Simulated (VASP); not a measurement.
# TaS2 (m.b) in VASP: single point with PBEsol+D3(BJ)

Aim: the single point of TaS2 (m.b) with PBEsol+D3(BJ).

Everything below comes from runs of VASP 6.6.1. Logs are shortened: lines on timing, memory, paths and dates and some standing lists are left out, and cuts for length are marked.

## 1. The cell of the first run

The cell holds a slab with vacuum, 3 atoms: a = 3.257 Å, b = 3.257 Å, c = 24.680 Å, α = 90.00°, β = 90.00°, γ = 120.00°.

## 2. Single point, PBEsol+D3(BJ)

The input, INCAR:

```
SYSTEM = TaS2
ALGO = Normal
DIPOL = 0.5 0.5 0.622
EDIFF = 1E-6
ENCUT = 400
GGA = PS
GGA_COMPAT = .FALSE.
IDIPOL = 3
ISIF = 2
ISMEAR = 0
IVDW = 12
LASPH = .TRUE.
LCHARG = .TRUE.
LDIPOL = .TRUE.
LELF = .TRUE.
LREAL = .FALSE.
LVACPOTAV = .TRUE.
LVHAR = .TRUE.
LWAVE = .FALSE.
NBANDS = 18
NELM = 120
NELMDL = -8
PREC = Accurate
SIGMA = 0.04
```

The input, KPOINTS:

```
k-points
0
G
  12 12 1
  0 0 0
```

The input, POSCAR:

```
TaS2
1.0
    3.2573324181      0.0000000000      0.0000000000
   -1.6286662090      2.8209326226      0.0000000000
    0.0000000000      0.0000000000     24.6800000000
S Ta
2 1
Direct
    0.0000000000      0.0000000000      0.5588591677
    0.0000000000      0.0000000000      0.6858213099
    0.3333333333      0.6666666667      0.6219978652
```

Potentials or basis: VASP PAW PBE potentials, release 64 (S, Ta_pv).

Command:

```bash
$ cat potpaw_PBE.64/S/POTCAR potpaw_PBE.64/Ta_pv/POTCAR > POTCAR
$ mpirun -np 1 vasp_std > vasp.out
```

OUTCAR:

```text
SYSTEM = TaS2
   EDIFF = 1E-6
   ENCUT = 400
   GGA = PS
   ISIF = 2
   ISMEAR = 0
   IVDW = 12
   LASPH = .TRUE.
   LREAL = .FALSE.
   NELM = 120
   NELMDL = -8
   PREC = Accurate
 IVDW          = 12

 ion  position               nearest neighbor table
   1  0.000  0.000  0.559-   3 2.44   3 2.44   3 2.44
   2  0.000  0.000  0.686-   3 2.45   3 2.45   3 2.45
   3  0.333  0.667  0.622-   1 2.44   1 2.44   1 2.44   2 2.45   2 2.45   2 2.45

  LATTYP: Found a hexagonal cell.
 ALAT       =     3.2573324181
 C/A-ratio  =     7.5767520266

  Lattice vectors:

 A1 = (   3.2573324181,   0.0000000000,   0.0000000000)
 A2 = (  -1.6286662090,   2.8209326226,   0.0000000000)
 A3 = (   0.0000000000,   0.0000000000,  24.6800000000)

Analysis of symmetry for initial positions (statically):
=====================================================================
 Subroutine PRICEL returns:
 Original cell was already a primitive cell.

 Routine SETGRP: Setting up the symmetry group for a
 hexagonal supercell.

 Subroutine GETGRP returns: Found  6 space group operations
 (whereof  6 operations were pure point group operations)
 out of a pool of 24 trial point group operations.

The static configuration has the point symmetry C_3v.

Analysis of symmetry for dynamics (positions and initial velocities):
=====================================================================
 Subroutine PRICEL returns:
 Original cell was already a primitive cell.

 Routine SETGRP: Setting up the symmetry group for a
 hexagonal supercell.

 Subroutine GETGRP returns: Found  6 space group operations
 (whereof  6 operations were pure point group operations)
 out of a pool of 24 trial point group operations.

The dynamic configuration has the point symmetry C_3v.

 Subroutine INISYM returns: Found  6 space group operations
 (whereof  6 operations are pure point group operations),
 and found     1 'primitive' translations

----------------------------------------------------------------------------------------

                                     Primitive cell

  volume of cell :     226.7775

  direct lattice vectors                    reciprocal lattice vectors
     3.257332418  0.000000000  0.000000000     0.306999677  0.177246346  0.000000000
    -1.628666209  2.820932623  0.000000000     0.000000000  0.354492692  0.000000000
     0.000000000  0.000000000 24.680000000     0.000000000  0.000000000  0.040518639

  length of vectors
     3.257332418  3.257332418 24.680000000     0.354492692  0.354492692  0.040518639

  position of ions in fractional coordinates (direct lattice)
     0.000000000  0.000000000  0.558859168
     0.000000000  0.000000000  0.685821310
     0.333333333  0.666666667  0.621997865

  ion indices of the primitive-cell ions
   primitive index   ion index
                 1           1
                 2           2
                 3           3

----------------------------------------------------------------------------------------

 KPOINTS: k-points

Automatic generation of k-mesh.
 Grid dimensions read from file:
 generate k-points for:   12   12    1

 Generating k-lattice:

  Cartesian coordinates                     Fractional coordinates (reciprocal lattice)
     0.025583306  0.014770529  0.000000000     0.083333333  0.000000000  0.000000000
     0.000000000  0.029541058  0.000000000     0.000000000  0.083333333  0.000000000
     0.000000000  0.000000000  0.040518639     0.000000000  0.000000000  1.000000000

  Length of vectors
     0.029541058  0.029541058  0.040518639

  Shift w.r.t. Gamma in fractional coordinates (k-lattice)
     0.000000000  0.000000000  0.000000000

 Subroutine IBZKPT returns following result:
 ===========================================

 Found     19 irreducible k-points:

 Following reciprocal coordinates:
            Coordinates               Weight
  0.000000  0.000000  0.000000      1.000000
  0.083333  0.000000  0.000000      6.000000
  0.166667  0.000000  0.000000      6.000000
  0.250000  0.000000  0.000000      6.000000
  0.333333  0.000000  0.000000      6.000000
  0.416667  0.000000  0.000000      6.000000
[... 11 lines left out ...]
  0.333333  0.250000  0.000000     12.000000
  0.333333  0.333333  0.000000      2.000000
   k-points           NKPTS =     19   k-points in BZ     NKDIM =     19   number of bands    NBANDS=     18
   number of dos      NEDOS =    301   number of ions     NIONS =      3
   total plane-waves  NPLWV =  93312
   dimension x,y,z NGX =    24 NGY =   24 NGZ =  162
   dimension x,y,z NGXF=    48 NGYF=   48 NGZF=  324
   ions per type =               2   1
   NGX,Y,Z   is equivalent  to a cutoff of  12.25, 12.25, 10.91 a.u.
   NGXF,Y,Z  is equivalent  to a cutoff of  24.50, 24.50, 21.82 a.u.
 SYSTEM =  TaS2
   PREC   = accura    normal or accurate (medium, high low for compatibility)
   ISTART =      0    job   : 0-new  1-cont  2-samecut
   ICHARG =      2    charge: 1-file 2-atom 10-const
   ISPIN  =      1    spin polarized calculation?
   LNONCOLLINEAR =      F non collinear calculations
   LSORBIT =      F    spin-orbit coupling
   LASPH  =      T    aspherical Exc in radial PAW
   ENCUT  =  400.0 eV  29.40 Ry    5.42 a.u.   5.31  5.31 40.25*2*pi/ulx,y,z
   NELM   =    120;   NELMIN=  2; NELMDL= -8     # of ELM steps
   EDIFF  = 0.1E-05   stopping-criterion for ELM
   LREAL  =      F    real-space projection
   EDIFFG = 0.1E-04   stopping-criterion for IOM
   NSW    =      0    number of steps for IOM
   IBRION =     -1    ionic relax: 0-MD 1-quasi-New 2-CG
   NFREE  =      0    steps in history (QN), initial steepest desc. (CG)
   ISIF   =      2    stress and relaxation
   ISYM   =      2    0-nonsym 1-usesym 2-fastsym
   POTIM  = 0.5000    time-step for ionic-motion
   TEBEG  =    0.0;   TEEND  =   0.0 temperature during run
   PSTRESS=    0.0 pullay stress
   NELECT =      23.0000    total number of electrons
   NUPDOWN=      -1.0000    fix difference up-down
   EMIN   =  10.00;   EMAX   =-10.00  energy-range for DOS
   EFERMI =   0.00;   METHOD = LEGACY
   ISMEAR =     0;   SIGMA  =   0.04  broadening in eV -4-tet -1-fermi 0-gaus
   EFERMI_NEDOS =   21; number of points for ismear=-14 and -15
   IALGO  =     38    algorithm
   IMIX   =      4    mixing-type and parameters
     AMIX     =   0.40;   BMIX     =  1.00
     AMIX_MAG =   1.60;   BMIX_MAG =  1.00
  volume/ion in A,a.u.               =      75.59       510.12
  Fermi-wavevector in a.u.,A,eV,Ry     =   0.763456  1.442723  7.930365  0.582865
  Thomas-Fermi vector in A             =   1.863142
   LORBIT       =      0    0 simple, 1 ext, 2 COOP (PROOUT), +10 PAW based schemes
   GGA     = PS    functional components
   LHFCALC =     F    Hartree Fock is set to
   AEXX    =    0.0000 exact exchange contribution
   IVDW    =    12    specifies the selected vdW correction
   LEPSILON=     F    determine dielectric tensor
   LRPA    =     F    only Hartree local field effects (RPA)
 non-spin polarized calculation
 Gauss-broadening in eV      SIGMA  =   0.04
  energy-cutoff  :      400.00
  volume of cell :      226.78
 maximum number of plane-waves:      4156
 NGX is ok and might be reduce to    24
   NGX = 11   NGY = 11   NGZ = 81

 dipolmoment           0.000000      0.000000     -0.000001 electrons x Angstroem

 number of electron      23.0000001 magnetization

 dipolmoment           0.000000      0.000000      0.002061 electrons x Angstroem

 Free energy of the ion-electron system (eV)
  ---------------------------------------------------
  ext. energy  EPLUGINS =         0.00000000
  ---------------------------------------------------
  free energy    TOTEN  =       -24.57948232 eV

  energy without entropy =      -24.57802960  energy(sigma->0) =      -24.57875596

 E-fermi :  -3.2749     XC(G=0):  -3.0514

 val. band max:       -3.2835166418   @ k =   0.2500   0.0000   0.0000
 cond. band min:      -3.1675034280   @ k =   0.3333   0.1667   0.0000
 fundamental gap:      0.1160132138
 Fermi energy:        -3.2749087216

 k-point     1 :       0.0000    0.0000    0.0000
  band No.  band energies     occupation
      1     -37.5564      2.00000
      2     -37.3864      2.00000
      3     -37.3864      2.00000
      4     -17.4339      2.00000
      5     -15.7939      2.00000
      6      -9.0372      2.00000
[... 10 lines left out ...]
     17       1.7375      0.00000
     18       2.4356      0.00000

 k-point     2 :       0.0833    0.0000    0.0000
  band No.  band energies     occupation
      1     -37.5513      2.00000
      2     -37.4131      2.00000
      3     -37.3924      2.00000
      4     -17.3247      2.00000
      5     -15.7605      2.00000
      6      -8.9062      2.00000
[... 10 lines left out ...]
     17       2.1790      0.00000
     18       2.5726      0.00000

 k-point     3 :       0.1667    0.0000    0.0000
  band No.  band energies     occupation
      1     -37.5374      2.00000
      2     -37.4854      2.00000
      3     -37.4089      2.00000
      4     -17.0154      2.00000
      5     -15.6659      2.00000
      6      -8.5518      2.00000
[... 10 lines left out ...]
     17       2.8187      0.00000
     18       2.9591      0.00000

 k-point     4 :       0.2500    0.0000    0.0000
  band No.  band energies     occupation
      1     -37.5825      2.00000
      2     -37.5184      2.00000
      3     -37.4313      2.00000
      4     -16.5613      2.00000
      5     -15.5277      2.00000
      6      -8.1865      2.00000
[... 270 lines left out ...]
      4     -15.4967      2.00000
      5     -15.1864      2.00000
      6      -8.3999      2.00000
[... 10 lines left out ...]
     17       4.0731      0.00000
     18       5.0348      0.00000

 k-point    18 :       0.3333    0.2500    0.0000
  band No.  band energies     occupation
      1     -37.7057      2.00000
      2     -37.5877      2.00000
      3     -37.4731      2.00000
      4     -15.2731      2.00000
      5     -15.1066      2.00000
      6      -8.3620      2.00000
[... 10 lines left out ...]
     17       3.6192      0.00000
     18       4.8808      0.00000

 k-point    19 :       0.3333    0.3333    0.0000
  band No.  band energies     occupation
      1     -37.6769      2.00000
      2     -37.6327      2.00000
      3     -37.4705      2.00000
      4     -15.1932      2.00000
      5     -15.0710      2.00000
      6      -8.4016      2.00000
[... 10 lines left out ...]
     17       3.9186      0.00000
     18       4.2615      0.00000

------------------------ aborting loop because EDIFF is reached ----------------------------------------

 Edisp (eV)   -0.72409

 E8    (eV) :    -0.4930

  FORCE on cell =-STRESS in cart. coord.  units (eV):
  Direction    XX          YY          ZZ          XY          YZ          ZX
  --------------------------------------------------------------------------------------
  -------------------------------------------------------------------------------------
  Total       0.56888     0.56888     0.10065     0.00000     0.00000    -0.00000
  in kB       4.01911     4.01911     0.71110     0.00000     0.00000    -0.00000
  external pressure =        2.92 kB  Pullay stress =        0.00 kB

 VOLUME and BASIS-vectors are now :
 -----------------------------------------------------------------------------
  energy-cutoff  :      400.00
  volume of cell :      226.78
      direct lattice vectors                 reciprocal lattice vectors
     3.257332418  0.000000000  0.000000000     0.306999677  0.177246346  0.000000000
    -1.628666209  2.820932623  0.000000000     0.000000000  0.354492692  0.000000000
     0.000000000  0.000000000 24.680000000     0.000000000  0.000000000  0.040518639

 POSITION                                       TOTAL-FORCE (eV/Angst)
 -----------------------------------------------------------------------------------
      0.00000      0.00000     13.79264        -0.000000      0.000000     -0.147300
      0.00000      0.00000     16.92607         0.000000      0.000000     -0.064731
     -0.00000      1.88062     15.35091        -0.000000     -0.000000      0.212031
 -----------------------------------------------------------------------------------
    total drift:                               -0.000000     -0.000000     -0.000451

  FREE ENERGIE OF THE ION-ELECTRON SYSTEM (eV)
  ---------------------------------------------------
  free  energy   TOTEN  =       -25.3035717888 eV

  energy  without entropy=      -25.3021190705  energy(sigma->0) =      -25.30284543

 vacuum level on the upper side and lower side of the slab         2.689         2.648
```

Run time: 82 s. Hardware: 1 thread of Intel Xeon Platinum 8259CL at 2.50GHz (Skylake/Cascade Lake), shared host; peak memory 0.3 GiB.

What came out:

```yaml
Free_energy: -25.3036 eV
Largest_force: 0.212 eV/Å
Dispersion_energy_per_atom: -0.241 eV
```

Forces in eV/Å, atoms in the order of the input:
```
S    0.000  0.000 -0.147
S    0.000  0.000 -0.065
Ta   0.000  0.000  0.212
```

Caveat: the PAW data sets were made with another functional, which shifts forces and pressure a little; spin-orbit coupling is left out, which moves the levels of the heavy elements.
